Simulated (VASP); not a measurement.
# Li2Rh (P-3m1) in VASP: further runs

Li2Rh is run at these levels: PBE; tasks: relaxation of shape and atoms at fixed volume, single point.

Everything below comes from runs of VASP 6.6.1. Logs are shortened: lines on timing, memory, paths and dates and some standing lists are left out, and cuts for length are marked.

**1. The cell of the first run**

It takes space group P-3m1 (No. 164, trigonal). Conventional cell: a = 2.794 Å, b = 2.794 Å, c = 7.187 Å, α = 90.00°, β = 90.00°, γ = 120.00°. Within 3.5 Å of Li (site symmetry 3m) lie 3 Rh at 2.65 Å and 9 Li at 2.79 to 3.38 Å. Within 3.5 Å of Rh (site symmetry -3m) lie 6 Li at 2.65 Å and 6 Rh at 2.79 Å.

**2. Relaxation of shape and atoms at fixed volume, PBE (16.20 Å³/atom)**

INCAR reads:

```
SYSTEM = Li2Rh
  ALGO = Fast
  EDIFF = 1E-7
  EDIFFG = -0.01
  ENCUT = 600
  GGA = PE
  IBRION = 2
  ISIF = 4
  ISMEAR = 0
  LASPH = .True.
  LCHARG = .False.
  LREAL = .False.
  LWAVE = .False.
  NELM = 60
  NSW = 50
  PREC = Accurate
  SIGMA = 0.1
```

KPOINTS reads:

```
k-points
0
Gamma
  18 18 8
  0 0 0
```

POSCAR reads:

```
Li2Rh
1.0
    2.7939982800      0.0000000296      0.0000000000
   -1.3969991657      2.4196734738      0.0000000000
    0.0000000000      0.0000000000      7.1874910012
Li Rh
2 1
Direct
    0.3333333333      0.6666666667      0.2932470872
    0.6666666667      0.3333333333      0.7067529128
    0.0000000000      0.0000000000      0.0000000000
```

Potentials or basis: VASP PAW PBE potentials, release 64 (Li_sv, Rh_pv).

Run with:

```console
cat potpaw_PBE.64/Li_sv/POTCAR potpaw_PBE.64/Rh_pv/POTCAR > POTCAR
mpirun -np 1 vasp_std > vasp.out
```

OUTCAR:

```text
SYSTEM = Li2Rh
   EDIFF = 1E-7
   EDIFFG = -0.01
   ENCUT = 600
   GGA = PE
   IBRION = 2
   ISIF = 4
   ISMEAR = 0
   LASPH = .True.
   LREAL = .False.
   NELM = 60
   NSW = 50
   PREC = Accurate

 ion  position               nearest neighbor table
   1  0.333  0.667  0.293-   3 2.65   3 2.65   3 2.65
   2  0.667  0.333  0.707-   3 2.65   3 2.65   3 2.65
   3  0.000  0.000  0.000-   1 2.65   2 2.65   2 2.65   1 2.65   2 2.65   1 2.65

  LATTYP: Found a hexagonal cell.
 ALAT       =     2.7939982800
 C/A-ratio  =     2.5724750987

  Lattice vectors:

 A1 = (   2.7939982800,   0.0000000296,   0.0000000000)
 A2 = (  -1.3969991657,   2.4196734738,   0.0000000000)
 A3 = (   0.0000000000,   0.0000000000,   7.1874910012)

Analysis of symmetry for initial positions (statically):
=====================================================================
 Subroutine PRICEL returns:
 Original cell was already a primitive cell.

 Routine SETGRP: Setting up the symmetry group for a
 hexagonal supercell.

 Subroutine GETGRP returns: Found 12 space group operations
 (whereof 12 operations were pure point group operations)
 out of a pool of 24 trial point group operations.

The static configuration has the point symmetry D_3d.

Analysis of symmetry for dynamics (positions and initial velocities):
=====================================================================
 Subroutine PRICEL returns:
 Original cell was already a primitive cell.

 Routine SETGRP: Setting up the symmetry group for a
 hexagonal supercell.

 Subroutine GETGRP returns: Found 12 space group operations
 (whereof 12 operations were pure point group operations)
 out of a pool of 24 trial point group operations.

The dynamic configuration has the point symmetry D_3d.

 Subroutine INISYM returns: Found 12 space group operations
 (whereof 12 operations are pure point group operations),
 and found     1 'primitive' translations

----------------------------------------------------------------------------------------

                                     Primitive cell

  volume of cell :      48.5915

  direct lattice vectors                    reciprocal lattice vectors
     2.793998280  0.000000030  0.000000000     0.357910025  0.206639454  0.000000000
    -1.396999166  2.419673474  0.000000000    -0.000000004  0.413278901  0.000000000
     0.000000000  0.000000000  7.187491001     0.000000000  0.000000000  0.139130609

  length of vectors
     2.793998280  2.793998280  7.187491001     0.413278901  0.413278901  0.139130609
[... 107 lines left out ...]
   LORBIT       =      0    0 simple, 1 ext, 2 COOP (PROOUT), +10 PAW based schemes
   GGA     = PE    functional components
   LHFCALC =     F    Hartree Fock is set to
   AEXX    =    0.0000 exact exchange contribution
   IVDW    =     0    specifies the selected vdW correction
   LEPSILON=     F    determine dielectric tensor
   LRPA    =     F    only Hartree local field effects (RPA)
 conjugate gradient relaxation of ions
 non-spin polarized calculation
 RMM-DIIS sequential band-by-band and
 Gauss-broadening in eV      SIGMA  =   0.10
  energy-cutoff  :      600.00
  volume of cell :       48.59
 maximum number of plane-waves:      1685
 NGX is ok and might be reduce to    24

--------------------------------------- Ionic step        1  -------------------------------------------

 number of electron      21.0000001 magnetization

 Free energy of the ion-electron system (eV)
  ---------------------------------------------------
  ext. energy  EPLUGINS =         0.00000000
  ---------------------------------------------------
  free energy    TOTEN  =       -11.39746597 eV

  energy without entropy =      -11.38612882  energy(sigma->0) =      -11.39179740

------------------------ aborting loop because EDIFF is reached ----------------------------------------

  FORCE on cell =-STRESS in cart. coord.  units (eV):
  Direction    XX          YY          ZZ          XY          YZ          ZX
  --------------------------------------------------------------------------------------
  -------------------------------------------------------------------------------------
  Total       -1.4789792     -1.4789792     -1.3152365      0.0000000     -0.0000000      0.0000000
  in kB      -48.7654716    -48.7654716    -43.3664844      0.0000000     -0.0000000      0.0000000
  external PRESSURE =     -46.9658092 kB  Pullay stress =       0.0000000 kB
[... 209 lines left out ...]
--------------------------------------- Ionic step        7  -------------------------------------------

 number of electron      21.0000009 magnetization

 Free energy of the ion-electron system (eV)
  ---------------------------------------------------
  ext. energy  EPLUGINS =         0.00000000
  ---------------------------------------------------
  free energy    TOTEN  =       -11.40240891 eV

  energy without entropy =      -11.39141624  energy(sigma->0) =      -11.39691257

 E-fermi :   3.6620     XC(G=0):  -9.2762

 val. band max:        3.6476842220   @ k =  -0.0556   0.4444   0.1250
 cond. band min:       3.6735442810   @ k =   0.3889   0.0000   0.3750
 fundamental gap:      0.0258600590
 Fermi energy:         3.6619717667

 k-point     1 :       0.0000    0.0000    0.0000
  band No.  band energies     occupation
      1     -42.2636      2.00000
      2     -42.2435      2.00000
      3     -41.9005      2.00000
      4     -41.9005      2.00000
      5     -41.7722      2.00000
      6      -1.6349      2.00000
      7       0.4545      2.00000
      8       1.9346      2.00000
      9       1.9346      2.00000
     10       2.2739      2.00000
     11       2.5726      2.00000
     12       3.7703      0.12561
     13       3.7703      0.12561
     14       8.7860      0.00000
[... 377 lines left out ...]
      1     -42.2950      2.00000
      2     -42.2087      2.00000
      3     -42.1801      2.00000
      4     -42.0201      2.00000
      5     -41.7386      2.00000
      6      -0.0236      2.00000
      7       0.6923      2.00000
      8       2.1467      2.00000
      9       2.8527      2.00000
     10       3.3943      1.99985
     11       5.2267      0.00000
     12       6.0968      0.00000
     13       6.8903      0.00000
     14       8.7000      0.00000

 [... further k-points ...]

------------------------ aborting loop because EDIFF is reached ----------------------------------------

  FORCE on cell =-STRESS in cart. coord.  units (eV):
  Direction    XX          YY          ZZ          XY          YZ          ZX
  --------------------------------------------------------------------------------------
  -------------------------------------------------------------------------------------
  Total       -1.1571872     -1.1571872     -1.1545848      0.0000000      0.0000000     -0.0000000
  in kB      -38.1552233    -38.1552233    -38.0694140      0.0000000      0.0000000     -0.0000000
  external PRESSURE =     -38.1266202 kB  Pullay stress =       0.0000000 kB
[... 18 lines left out ...]
  FREE ENERGIE OF THE ION-ELECTRON SYSTEM (eV)
  ---------------------------------------------------
  free  energy   TOTEN  =       -11.4024089052 eV

  energy  without entropy=      -11.3914162384  energy(sigma->0) =      -11.39691257

 reached required accuracy - stopping structural energy minimisation
```

OSZICAR:

```text
N       E                     dE             d eps       ncg     rms          rms(c)
DAV:   1     0.158518976503E+03    0.15852E+03   -0.12732E+04  8224   0.169E+03
DAV:   2    -0.201875151118E+01   -0.16054E+03   -0.15637E+03  8570   0.411E+02
DAV:   3    -0.117669708736E+02   -0.97482E+01   -0.96288E+01 14254   0.729E+01
[... 121 lines left out ...]
RMM:   7    -0.114024081732E+02   -0.13183E-05   -0.76870E-06  9706   0.155E-02    0.116E-03
RMM:   8    -0.114024085218E+02   -0.34858E-06   -0.26186E-06  7597   0.919E-03    0.555E-04
RMM:   9    -0.114024086879E+02   -0.16605E-06   -0.95661E-07  6495   0.612E-03    0.183E-04
RMM:  10    -0.114024088484E+02   -0.16057E-06   -0.24143E-07  5604   0.469E-03    0.976E-05
RMM:  11    -0.114024089052E+02   -0.56774E-07   -0.13837E-07  5337   0.418E-03
   7 F= -.11402409E+02 E0= -.11396913E+02  d E =-.827037E-03
```

CONTCAR:

```text
Li2Rh
   1.00000000000000
     2.7837702099566868    0.0000000295083013   -0.0000000000000000
    -1.3918851305698359    2.4108157053610975    0.0000000000000000
     0.0000000000000001   -0.0000000000000000    7.2404042863613025
  Li              Rh
     2     1
Direct
     0.3333333332999970    0.6666666667000030    0.2872773857329539
     0.6666666667000030    0.3333333332999970    0.7127226142670462
     0.0000000000000000    0.0000000000000000    1.0000000000000000

  0.00000000E+00  0.00000000E+00  0.00000000E+00
  0.00000000E+00  0.00000000E+00  0.00000000E+00
  0.00000000E+00  0.00000000E+00  0.00000000E+00
```

Run time: 11 min. Hardware: 1 thread of Intel Xeon 6975P-C (Granite Rapids), shared host; peak memory 0.37 GiB.

Results:

```
Free energy               : -11.4024 eV
Energy gained by relaxing : 1.6 meV/atom
Ionic steps               : 7
Pressure after relaxing   : -3.8 GPa
Band gap on the k mesh    : zero (an odd number of electrons rules out a gap without spin polarisation)
```

The path:
```tsv
step	energy change (eV)	largest force (eV/Å)	pressure (GPa)	volume (Å³)
1	0.0000	0.1013	-4.70	48.59
2	-0.0012	0.0923	-4.55	48.59
3	-0.0035	0.0612	-4.24	48.59
4	-0.0029	0.0042	-3.52	48.59
5	-0.0041	0.0370	-3.96	48.59
6	-0.0049	0.0093	-3.85	48.59
7	-0.0049	0.0003	-3.81	48.59
```

Final structure:
```
Li Rh
1.0
     2.78377    0.00000    0.00000
    -1.39189    2.41082    0.00000
     0.00000    0.00000    7.24040
Li Rh
2 1
Direct
  0.33333 0.66667 0.28728
  0.66667 0.33333 0.71272
  0.00000 0.00000 0.00000
```

Caveat: the cutoff is under 1.25 times the usual one of these potentials, so pressure, stress and relaxed cells hold a basis-set (Pulay) error.

**3. Single point, PBE (16.20 Å³/atom)**

INCAR reads:

```
  PREC = Accurate
  ENCUT = 520
  EDIFF = 1E-7
  ISMEAR = 0
  SIGMA = 0.1
  LREAL = False
  LASPH = True
  NELM = 60
  ALGO = Fast
  ISIF = 2
  LWAVE = False
  LCHARG = True
  GGA = PE
  LELF = True
  LVHAR = True
  NBANDS = 18
```

KPOINTS reads:

```
Automatic mesh
0
Gamma
  18 18 8
```

POSCAR reads:

```
Li2Rh
1.0
    2.7826952216      0.0000000295      0.0000000000
   -1.3913476364      2.4098847382      0.0000000000
    0.0000000000      0.0000000000      7.2459994757
Li Rh
2 1
Direct
    0.3333333333      0.6666666667      0.2873290634
    0.6666666667      0.3333333333      0.7126709366
    0.0000000000      0.0000000000      0.0000000000
```

Potentials or basis: VASP PAW PBE potentials, release 64 (Li_sv, Rh_pv).

Run with:

```console
cat potpaw_PBE.64/Li_sv/POTCAR potpaw_PBE.64/Rh_pv/POTCAR > POTCAR
mpirun -np 1 vasp_std > vasp.out
```

Run time: 11 min. Hardware: 1 thread of Intel Xeon 8259CL, shared host; peak memory 0.34 GiB.

It converged, with:

- Free energy: -11.4025 eV
- Band gap on the k mesh: zero (an odd number of electrons rules out a gap without spin polarisation)

Levels at points of the mesh, in eV from the Fermi level:
```
           k point  band 6  band 7  band 8  band 9  band 10  band 11  band 12  band 13  band 14  band 15
(0.00, 0.00, 0.00)   -5.30   -3.21   -1.73   -1.73    -1.40    -1.10     0.11     0.11     5.11     9.63
(0.50, 0.00, 0.00)   -4.03   -3.12   -1.49   -0.49     0.93     1.16     2.44     2.74     4.75     6.75
(0.00, 0.00, 0.50)   -5.26   -2.84   -2.74   -1.73    -1.73     0.11     0.11     0.46     3.71    12.67
(0.50, 0.00, 0.50)   -4.03   -3.11   -1.42   -0.49     0.62     1.16     2.37     2.88     5.18     6.78
```

Caveat: the cutoff is under 1.25 times the usual one of these potentials, so pressure, stress and relaxed cells hold a basis-set (Pulay) error.

**4. Relaxation of shape and atoms at fixed volume, PBE (12.96 Å³/atom)**

This run uses another cell than the first one, of 12.96 Å³/atom.

INCAR reads:

```
PREC = Accurate
ENCUT = 600
EDIFF = 1E-7
ISMEAR = 0
SIGMA = 0.1
LREAL = F
LASPH = T
NELM = 80
ALGO = Fast
ISIF = 4
LWAVE = F
LCHARG = F
GGA = PE
IBRION = 2
NSW = 50
EDIFFG = -0.01
```

KPOINTS reads:

```
regular mesh
0
Gamma
  18 18 8
```

POSCAR reads:

```
Li2Rh
1.0
    2.6341610801      0.0000000280      0.0000000000
   -1.3170805643      2.2812503990      0.0000000000
    0.0000000000      0.0000000000      6.4689666520
Li Rh
2 1
Direct
    0.3333333333      0.6666666667      0.3109405141
    0.6666666667      0.3333333333      0.6890594859
    0.0000000000      0.0000000000      0.0000000000
```

Run with:

```console
cat potpaw_PBE.64/Li_sv/POTCAR potpaw_PBE.64/Rh_pv/POTCAR > POTCAR
mpirun -np 1 vasp_std > vasp.out
```

Wall time 32 min (1 thread of Intel Xeon 8259CL, shared host); peak memory 0.33 GiB.

Results (log left out):

* Free energy: -11.3266 eV
* Energy gained by relaxing: 1.1 meV/atom
* Ionic steps: 7
* Pressure after relaxing: 8.7 GPa
* Band gap on the k mesh: zero (an odd number of electrons rules out a gap without spin polarisation)

Step by step:
```tsv
step	energy change (eV)	largest force (eV/Å)	pressure (GPa)	volume (Å³)
1	0.0000	0.1083	9.51	38.87
2	-0.0018	0.0824	9.23	38.87
3	-0.0030	0.0285	8.72	38.87
4	-0.0030	0.0375	8.77	38.87
5	-0.0030	0.0363	8.75	38.87
6	-0.0033	0.0166	8.71	38.87
7	-0.0033	0.0009	8.68	38.87
```

Final structure:
```
CELL_PARAMETERS angstrom
2.64393 0.00000 0.00000
-1.32197 2.28971 0.00000
0.00000 0.00000 6.42123
ATOMIC_POSITIONS crystal
Li 0.33333 0.66667 0.31408
Li 0.66667 0.33333 0.68592
Rh 0.00000 0.00000 0.00000
```

Levels at points of the mesh, in eV from the Fermi level:
```
           k point  band 8  band 9  band 10  band 11  band 12  band 13
(0.00, 0.00, 0.00)   -2.13   -2.13    -1.53    -0.93     0.20     0.20
(0.50, 0.00, 0.00)   -1.79   -0.56     1.00     1.55     2.40     3.02
(0.00, 0.00, 0.50)   -3.19   -2.13    -2.13     0.20     0.20     0.64
(0.50, 0.00, 0.50)   -1.61   -0.57     0.34     1.55     2.60     3.06
```

Caveat: the cutoff is under 1.25 times the usual one of these potentials, so pressure, stress and relaxed cells hold a basis-set (Pulay) error.

**5. The runs side by side**

```csv
task,cell,cutoff (eV),gap on the mesh (eV),pressure (GPa)
relaxation of shape and atoms at fixed volume,"relaxed from a = 2.794, b = 2.794, c = 7.187 Å, angles 90.0, 90.0, 120.0°, 3 atoms, atomic positions A",600,none,-3.8
single point,"a = 2.783, b = 2.783, c = 7.246 Å, angles 90.0, 90.0, 120.0°, 3 atoms, atomic positions B",520,none,-
relaxation of shape and atoms at fixed volume,"relaxed from a = 2.634, b = 2.634, c = 6.469 Å, angles 90.0, 90.0, 120.0°, 3 atoms, atomic positions C",600,none,8.7
```

Alike in all rows: level PBE; potentials or basis VASP PAW PBE potentials, release 64 (Li_sv, Rh_pv); no spin polarisation; k mesh 18 × 18 × 8; smearing gaussian 0.1 eV.

Caveats: the cutoff is under 1.25 times the usual one of these potentials, so pressure, stress and relaxed cells hold a basis-set (Pulay) error.

Absolute energies hang on the potentials; compare differences alone.

The gap in the log of VASP goes by the Fermi energy; the results here count the filled bands.